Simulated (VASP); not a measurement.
# GaN (P6_3mc) in VASP: further runs

GaN is run at these levels: PBE; tasks: single point.

All numbers are computed with VASP 6.6.1; they aren't measurements. Logs are shortened: lines on timing, memory, paths and dates and some standing lists are left out, and cuts for length are marked.

### 1 The cell of the first run

Symmetry: P6_3mc, No. 186, hexagonal system. Conventional cell: a = 3.070 Å, b = 3.070 Å, c = 4.988 Å, α = 90.00°, β = 90.00°, γ = 120.00°. Within 2.5 Å of Ga (site symmetry 3m) lie 4 N at 1.87 to 1.88 Å. N (site symmetry 3m) has 4 Ga at 1.87 to 1.88 Å within 2.5 Å.

### 2 Single point, PBE

The input, INCAR:

```
SYSTEM = GaN
PREC     = Accurate       ! precision mode
ENCUT    = 600            ! plane-wave cutoff, eV
EDIFF    = 1E-6           ! SCF threshold, eV
ISMEAR   = 0              ! smearing method
SIGMA    = 0.01           ! smearing width, eV
LREAL    = .FALSE.        ! projectors in reciprocal space
LASPH    = .TRUE.         ! aspherical terms in the spheres
NELM     = 120            ! most SCF steps
ALGO     = Normal         ! electronic algorithm
ISIF     = 2              ! what is computed and relaxed
LWAVE    = .FALSE.        ! write WAVECAR
LCHARG   = .TRUE.         ! write CHGCAR
GGA      = PE             ! functional
LELF     = .TRUE.         ! ELF
LVHAR    = .TRUE.       
NBANDS   = 26             ! bands
GGA_COMPAT= .FALSE.
```

The input, KPOINTS:

```
regular mesh
0
G
  6 6 4
  0 0 0
```

The input, POSCAR:

```
GaN
1.0
    3.0702562430      0.0000000000      0.0000000000
   -1.5351281215      2.6589201111      0.0000000000
    0.0000000000      0.0000000000      4.9877181609
Ga N
2 2
Direct
    0.3333333333      0.6666666667      0.0000000000
    0.6666666667      0.3333333333      0.5000000000
    0.3333333333      0.6666666667      0.3750000000
    0.6666666667      0.3333333333      0.8750000000
```

Potentials or basis: VASP PAW PBE potentials, release 64 (Ga_d, N).

The run is started by

```bash
> cat potpaw_PBE.64/Ga_d/POTCAR potpaw_PBE.64/N/POTCAR > POTCAR
> mpirun -np 1 vasp_std > vasp.out
```

OUTCAR:

```text
SYSTEM = GaN
   PREC = Accurate
   ENCUT = 600
   EDIFF = 1E-6
   ISMEAR = 0
   LREAL = .FALSE.
   LASPH = .TRUE.
   NELM = 120
   ISIF = 2
   GGA = PE

 ion  position               nearest neighbor table
   1  0.333  0.667  0.000-   3 1.87   4 1.88   4 1.88   4 1.88
   2  0.667  0.333  0.500-   4 1.87   3 1.88   3 1.88   3 1.88
   3  0.333  0.667  0.375-   1 1.87   2 1.88   2 1.88   2 1.88
   4  0.667  0.333  0.875-   2 1.87   1 1.88   1 1.88   1 1.88

  LATTYP: Found a hexagonal cell.
 ALAT       =     3.0702562430
 C/A-ratio  =     1.6245283019

  Lattice vectors:

 A1 = (   3.0702562430,   0.0000000000,   0.0000000000)
 A2 = (  -1.5351281215,   2.6589201111,   0.0000000000)
 A3 = (   0.0000000000,   0.0000000000,   4.9877181609)

Analysis of symmetry for initial positions (statically):
=====================================================================
 Subroutine PRICEL returns:
 Original cell was already a primitive cell.

 Routine SETGRP: Setting up the symmetry group for a
 hexagonal supercell.

 Subroutine GETGRP returns: Found 12 space group operations
 (whereof  6 operations were pure point group operations)
 out of a pool of 24 trial point group operations.

The static configuration has the point symmetry C_3v.
 The point group associated with its full space group is C_6v.

Analysis of symmetry for dynamics (positions and initial velocities):
=====================================================================
 Subroutine PRICEL returns:
 Original cell was already a primitive cell.

 Routine SETGRP: Setting up the symmetry group for a
 hexagonal supercell.

 Subroutine GETGRP returns: Found 12 space group operations
 (whereof  6 operations were pure point group operations)
 out of a pool of 24 trial point group operations.

The dynamic configuration has the point symmetry C_3v.
 The point group associated with its full space group is C_6v.

 Subroutine INISYM returns: Found 12 space group operations
 (whereof  6 operations are pure point group operations),
 and found     1 'primitive' translations

----------------------------------------------------------------------------------------

                                     Primitive cell

  volume of cell :      40.7176

  direct lattice vectors                    reciprocal lattice vectors
     3.070256243  0.000000000  0.000000000     0.325705713  0.188046267  0.000000000
    -1.535128122  2.658920111  0.000000000     0.000000000  0.376092533  0.000000000
     0.000000000  0.000000000  4.987718161     0.000000000  0.000000000  0.200492483

  length of vectors
     3.070256243  3.070256424  4.987718161     0.376092555  0.376092533  0.200492483

  position of ions in fractional coordinates (direct lattice)
     0.333333333  0.666666667  0.000000000
     0.666666667  0.333333333  0.500000000
     0.333333333  0.666666667  0.375000000
     0.666666667  0.333333333  0.875000000

  ion indices of the primitive-cell ions
   primitive index   ion index
                 1           1
                 2           2
                 3           3
                 4           4

----------------------------------------------------------------------------------------

 KPOINTS: regular mesh

Automatic generation of k-mesh.
 Grid dimensions read from file:
 generate k-points for:    6    6    4

 Generating k-lattice:

  Cartesian coordinates                     Fractional coordinates (reciprocal lattice)
     0.054284286  0.031341044  0.000000000     0.166666667  0.000000000  0.000000000
     0.000000000  0.062682089  0.000000000     0.000000000  0.166666667  0.000000000
     0.000000000  0.000000000  0.050123121     0.000000000  0.000000000  0.250000000

  Length of vectors
     0.062682093  0.062682089  0.050123121

  Shift w.r.t. Gamma in fractional coordinates (k-lattice)
     0.000000000  0.000000000  0.000000000

 Subroutine IBZKPT returns following result:
 ===========================================

 Found     21 irreducible k-points:

 Following reciprocal coordinates:
            Coordinates               Weight
  0.000000  0.000000  0.000000      1.000000
  0.166667 -0.000000  0.000000      6.000000
  0.333333 -0.000000  0.000000      6.000000
  0.500000  0.000000  0.000000      3.000000
  0.166667  0.166667  0.000000      6.000000
  0.333333  0.166667  0.000000     12.000000
[... 13 lines left out ...]
  0.333333  0.166667  0.500000     12.000000
  0.333333  0.333333  0.500000      2.000000
   k-points           NKPTS =     21   k-points in BZ     NKDIM =     21   number of bands    NBANDS=     26
   number of dos      NEDOS =    301   number of ions     NIONS =      4
   total plane-waves  NPLWV =  31360
   dimension x,y,z NGX =    28 NGY =   28 NGZ =   40
   dimension x,y,z NGXF=    56 NGYF=   56 NGZF=   80
   ions per type =               2   2
   NGX,Y,Z   is equivalent  to a cutoff of  15.16, 15.16, 13.33 a.u.
   NGXF,Y,Z  is equivalent  to a cutoff of  30.32, 30.32, 26.66 a.u.
 SYSTEM =  GaN
   PREC   = accura    normal or accurate (medium, high low for compatibility)
   ISTART =      0    job   : 0-new  1-cont  2-samecut
   ICHARG =      2    charge: 1-file 2-atom 10-const
   ISPIN  =      1    spin polarized calculation?
   LNONCOLLINEAR =      F non collinear calculations
   LSORBIT =      F    spin-orbit coupling
   LASPH  =      T    aspherical Exc in radial PAW
   ENCUT  =  600.0 eV  44.10 Ry    6.64 a.u.   6.13  6.13  9.96*2*pi/ulx,y,z
   NELM   =    120;   NELMIN=  2; NELMDL= -5     # of ELM steps
   EDIFF  = 0.1E-05   stopping-criterion for ELM
   LREAL  =      F    real-space projection
   EDIFFG = 0.1E-04   stopping-criterion for IOM
   NSW    =      0    number of steps for IOM
   IBRION =     -1    ionic relax: 0-MD 1-quasi-New 2-CG
   NFREE  =      0    steps in history (QN), initial steepest desc. (CG)
   ISIF   =      2    stress and relaxation
   ISYM   =      2    0-nonsym 1-usesym 2-fastsym
   POTIM  = 0.5000    time-step for ionic-motion
   TEBEG  =    0.0;   TEEND  =   0.0 temperature during run
   PSTRESS=    0.0 pullay stress
   NELECT =      36.0000    total number of electrons
   NUPDOWN=      -1.0000    fix difference up-down
   EMIN   =  10.00;   EMAX   =-10.00  energy-range for DOS
   EFERMI =   0.00;   METHOD = LEGACY
   ISMEAR =     0;   SIGMA  =   0.01  broadening in eV -4-tet -1-fermi 0-gaus
   EFERMI_NEDOS =   21; number of points for ismear=-14 and -15
   IALGO  =     38    algorithm
   IMIX   =      4    mixing-type and parameters
     AMIX     =   0.40;   BMIX     =  1.00
     AMIX_MAG =   1.60;   BMIX_MAG =  1.00
  volume/ion in A,a.u.               =      10.18        68.69
  Fermi-wavevector in a.u.,A,eV,Ry     =   1.571261  2.969253 33.590904  2.468862
  Thomas-Fermi vector in A             =   2.672872
   LORBIT       =      0    0 simple, 1 ext, 2 COOP (PROOUT), +10 PAW based schemes
   GGA     = PE    functional components
   LHFCALC =     F    Hartree Fock is set to
   AEXX    =    0.0000 exact exchange contribution
   IVDW    =     0    specifies the selected vdW correction
   LEPSILON=     F    determine dielectric tensor
   LRPA    =     F    only Hartree local field effects (RPA)
 non-spin polarized calculation
 Gauss-broadening in eV      SIGMA  =   0.01
  energy-cutoff  :      600.00
  volume of cell :       40.72
 maximum number of plane-waves:      1372
 NGX is ok and might be reduce to    28

 number of electron      36.0000003 magnetization

 Free energy of the ion-electron system (eV)
  ---------------------------------------------------
  ext. energy  EPLUGINS =         0.00000000
  ---------------------------------------------------
  free energy    TOTEN  =       -23.73207697 eV

  energy without entropy =      -23.73207697  energy(sigma->0) =      -23.73207697

 E-fermi :   6.7778     XC(G=0): -12.3004

 val. band max:        6.6614309635   @ k =   0.0000   0.0000   0.0000
 cond. band min:       9.3441052140   @ k =   0.0000   0.0000   0.0000
 fundamental gap:      2.6826742505
 Fermi energy:         6.7778408955

 k-point     1 :       0.0000    0.0000    0.0000
  band No.  band energies     occupation
      1     -10.3851      2.00000
      2      -9.0784      2.00000
      3      -6.9377      2.00000
      4      -6.9096      2.00000
      5      -6.9096      2.00000
      6      -6.8201      2.00000
[... 18 lines left out ...]
     25      19.2330      0.00000
     26      19.2330      0.00000

 k-point     2 :       0.1667   -0.0000    0.0000
  band No.  band energies     occupation
      1     -10.0678      2.00000
      2      -8.9877      2.00000
      3      -6.8960      2.00000
      4      -6.8629      2.00000
      5      -6.8423      2.00000
      6      -6.7732      2.00000
[... 18 lines left out ...]
     25      18.9320      0.00000
     26      19.7920      0.00000

 k-point     3 :       0.3333   -0.0000    0.0000
  band No.  band energies     occupation
      1      -9.4179      2.00000
      2      -8.8570      2.00000
      3      -6.8488      2.00000
      4      -6.8136      2.00000
      5      -6.7231      2.00000
      6      -6.6146      2.00000
[... 18 lines left out ...]
     25      18.8877      0.00000
     26      21.0357      0.00000

 k-point     4 :       0.5000    0.0000    0.0000
  band No.  band energies     occupation
      1      -9.1135      2.00000
      2      -8.8233      2.00000
      3      -6.8592      2.00000
      4      -6.8107      2.00000
      5      -6.6818      2.00000
      6      -6.6276      2.00000
[... 18 lines left out ...]
     25      19.7824      0.00000
     26      21.2464      0.00000
[... 409 lines left out ...]
      1      -9.1324      2.00000
      2      -9.1324      2.00000
      3      -6.8004      2.00000
      4      -6.8004      2.00000
      5      -6.7642      2.00000
      6      -6.7642      2.00000
[... 18 lines left out ...]
     25      19.1856      0.00000
     26      19.1856      0.00000

 k-point    20 :       0.3333    0.1667    0.5000
  band No.  band energies     occupation
      1      -8.8977      2.00000
      2      -8.8977      2.00000
      3      -6.8133      2.00000
      4      -6.8133      2.00000
      5      -6.6994      2.00000
      6      -6.6994      2.00000
[... 18 lines left out ...]
     25      19.9144      0.00000
     26      19.9144      0.00000

 k-point    21 :       0.3333    0.3333    0.5000
  band No.  band energies     occupation
      1      -8.8336      2.00000
      2      -8.8336      2.00000
      3      -6.7579      2.00000
      4      -6.7579      2.00000
      5      -6.7267      2.00000
      6      -6.7267      2.00000
[... 18 lines left out ...]
     25      21.2595      0.00000
     26      21.2595      0.00000

------------------------ aborting loop because EDIFF is reached ----------------------------------------

  FORCE on cell =-STRESS in cart. coord.  units (eV):
  Direction    XX          YY          ZZ          XY          YZ          ZX
  --------------------------------------------------------------------------------------
  -------------------------------------------------------------------------------------
  Total        8.2973014      8.2973027      9.1276566      0.0000000      0.0000000      0.0000000
  in kB      326.4868017    326.4868529    359.1600783      0.0000000      0.0000000      0.0000000
  external PRESSURE =     337.3779110 kB  Pullay stress =       0.0000000 kB

 VOLUME and BASIS-vectors are now :
 -----------------------------------------------------------------------------
  energy-cutoff  :      600.00
  volume of cell :       40.72
      direct lattice vectors                 reciprocal lattice vectors
     3.070256243  0.000000000  0.000000000     0.325705713  0.188046267  0.000000000
    -1.535128122  2.658920111  0.000000000     0.000000000  0.376092533  0.000000000
     0.000000000  0.000000000  4.987718161     0.000000000  0.000000000  0.200492483

 POSITION                                       TOTAL-FORCE (eV/Angst)
 -----------------------------------------------------------------------------------
     -0.00000      1.77261      0.00000         0.000000     -0.000000     -0.164412
      1.53513      0.88631      2.49386         0.000000      0.000000     -0.164412
     -0.00000      1.77261      1.87039        -0.000000     -0.000000      0.164412
      1.53513      0.88631      4.36425        -0.000000     -0.000000      0.164412
 -----------------------------------------------------------------------------------
    total drift:                                0.000000      0.000000      0.000810

  FREE ENERGIE OF THE ION-ELECTRON SYSTEM (eV)
  ---------------------------------------------------
  free  energy   TOTEN  =       -23.7320769654 eV

  energy  without entropy=      -23.7320769654  energy(sigma->0) =      -23.73207697
```

It took 56 s on 1 thread of Intel Xeon 8259CL, shared host; peak memory 0.18 GiB.

What came out:

```yaml
Free_energy: -23.7321 eV
Pressure: 33.7 GPa
Largest_force: 0.164 eV/Å
Band_gap_on_the_k_mesh: 2.68 eV
```

Forces in eV/Å, atoms in the order of the input:
```
Ga   0.000  0.000 -0.164
Ga   0.000  0.000 -0.164
N    0.000  0.000  0.164
N    0.000  0.000  0.164
```

Caveat: the cell stands under pressure.

### 3 Single point, PBE

This run uses another cell than the first one, of 10.46 Å³/atom.

The input, INCAR:

```
SYSTEM = GaN
PREC = Accurate ; ENCUT = 600
EDIFF = 1E-6 ; ISMEAR = 0
SIGMA = 0.01 ; LREAL = .FALSE.
LASPH = .TRUE. ; NELM = 120
ALGO = Normal ; ISIF = 2
LWAVE = .FALSE. ; LCHARG = .FALSE.
GGA = PE ; NBANDS = 26
GGA_COMPAT = .FALSE.
```

KPOINTS is that of step 2.

The input, POSCAR:

```
GaN
1.0
    3.0984253050      0.0000000000      0.0000000000
   -1.5492126525      2.6833152363      0.0000000000
    0.0000000000      0.0000000000      5.0334795992
Ga N
2 2
Direct
    0.3333333333      0.6666666667      0.0000000000
    0.6666666667      0.3333333333      0.5000000000
    0.3333333333      0.6666666667      0.3750000000
    0.6666666667      0.3333333333      0.8750000000
```

Potentials or basis: VASP PAW PBE potentials, release 64 (Ga_d, N).

The run is started by

```bash
> cat potpaw_PBE.64/Ga_d/POTCAR potpaw_PBE.64/N/POTCAR > POTCAR
> mpirun -np 1 vasp_std > vasp.out
```

It took 62 s on 1 thread of Intel Xeon 8259CL, shared host; peak memory 0.18 GiB.

The run converged. Its results:

| Property | Result |
| --- | --- |
| Free energy | -23.9431 eV |
| Pressure | 25.7 GPa |
| Largest force | 0.157 eV/Å |
| Band gap on the k mesh | 2.50 eV |

Forces on the atoms (eV/Å):
```
Ga   0.000  0.000 -0.157
Ga   0.000  0.000 -0.157
N    0.000  0.000  0.157
N    0.000  0.000  0.157
```

Stress tensor (GPa, compression positive):
```
24.76  0.00  0.00
 0.00 24.76  0.00
 0.00  0.00 27.69
```

Levels at points of the mesh, in eV from the valence-band top:
| k point | band 16 | band 17 | band 18 | band 19 | band 20 | band 21 |
| --- | --- | --- | --- | --- | --- | --- |
| (0.00, 0.00, 0.00) | -0.07 | 0.00 | 0.00 | 2.50 | 4.82 | 9.71 |
| (0.50, 0.00, 0.00) | -3.07 | -2.50 | -1.09 | 5.29 | 5.99 | 6.37 |
| (0.00, 0.00, 0.50) | -0.60 | -0.60 | -0.60 | 4.80 | 4.80 | 8.96 |
| (0.50, 0.00, 0.50) | -2.16 | -2.10 | -2.10 | 4.67 | 4.67 | 8.34 |

Caveat: the cell stands under pressure. Expect the measured gap to be larger: semilocal functionals such as PBE lack the derivative discontinuity.

### 4 Single point, PBE

This run uses another cell than the first one, of 10.74 Å³/atom.

The input, INCAR:

```
SYSTEM = GaN
PREC = Accurate ; ENCUT = 600
EDIFF = 1E-6 ; ISMEAR = 0
SIGMA = 0.01 ; LREAL = .False.
LASPH = .True. ; NELM = 120
ALGO = Normal ; ISIF = 2
LWAVE = .False. ; LCHARG = .False.
GGA = PE ; NBANDS = 26
GGA_COMPAT = .False.
```

The input, KPOINTS:

```
Automatic mesh
0
Gamma
  6 6 4
  0 0 0
```

The input, POSCAR:

```
GaN
1.0
    3.1260912805      0.0000000000      0.0000000000
   -1.5630456403      2.7072746758      0.0000000000
    0.0000000000      0.0000000000      5.0784237595
Ga N
2 2
Direct
    0.3333333333      0.6666666667      0.0000000000
    0.6666666667      0.3333333333      0.5000000000
    0.3333333333      0.6666666667      0.3750000000
    0.6666666667      0.3333333333      0.8750000000
```

The run is started by

```bash
> cat potpaw_PBE.64/Ga_d/POTCAR potpaw_PBE.64/N/POTCAR > POTCAR
> mpirun -np 1 vasp_std > vasp.out
```

Wall time 72 s (1 thread of Intel Xeon 8259CL, shared host); peak memory 0.18 GiB.

Results (log left out):

```yaml
Free_energy: -24.1012 eV
Pressure: 18.8 GPa
Largest_force: 0.149 eV/Å
Band_gap_on_the_k_mesh: 2.32 eV
```

Forces on the atoms (eV/Å):
```
Ga   0.000  0.000 -0.149
Ga   0.000  0.000 -0.149
N    0.000  0.000  0.149
N    0.000  0.000  0.149
```

Stress tensor (GPa, compression positive):
```
17.89  0.00  0.00
 0.00 17.89  0.00
 0.00  0.00 20.50
```

Levels at points of the mesh, in eV from the valence-band top:
```
           k point  band 16  band 17  band 18  band 19  band 20  band 21
(0.00, 0.00, 0.00)    -0.06     0.00     0.00     2.32     4.64     9.56
(0.50, 0.00, 0.00)    -2.97    -2.42    -1.05     5.22     5.89     6.25
(0.00, 0.00, 0.50)    -0.58    -0.58    -0.58     4.62     4.62     8.82
(0.50, 0.00, 0.50)    -2.09    -2.04    -2.04     4.59     4.59     8.17
```

Caveat: the cell stands under pressure. Expect the measured gap to be larger: semilocal functionals such as PBE lack the derivative discontinuity.

### 5 The runs side by side

| cell | gap on the mesh (eV) | pressure (GPa) | largest force (eV/Å) |
| --- | --- | --- | --- |
| a = 3.070, b = 3.070, c = 4.988 Å, angles 90.0, 90.0, 120.0°, 4 atoms | 2.68 | 33.7 | 0.16 |
| a = 3.098, b = 3.098, c = 5.033 Å, angles 90.0, 90.0, 120.0°, 4 atoms | 2.50 | 25.7 | 0.16 |
| a = 3.126, b = 3.126, c = 5.078 Å, angles 90.0, 90.0, 120.0°, 4 atoms | 2.32 | 18.8 | 0.15 |

Alike in all rows: task single point; level PBE; potentials or basis VASP PAW PBE potentials, release 64 (Ga_d, N); no spin polarisation; k mesh 6 × 6 × 4; cutoff (eV) 600; smearing gaussian 0.01 eV.

Caveats: the cell stands under pressure.

Absolute energies hang on the potentials; compare differences alone.
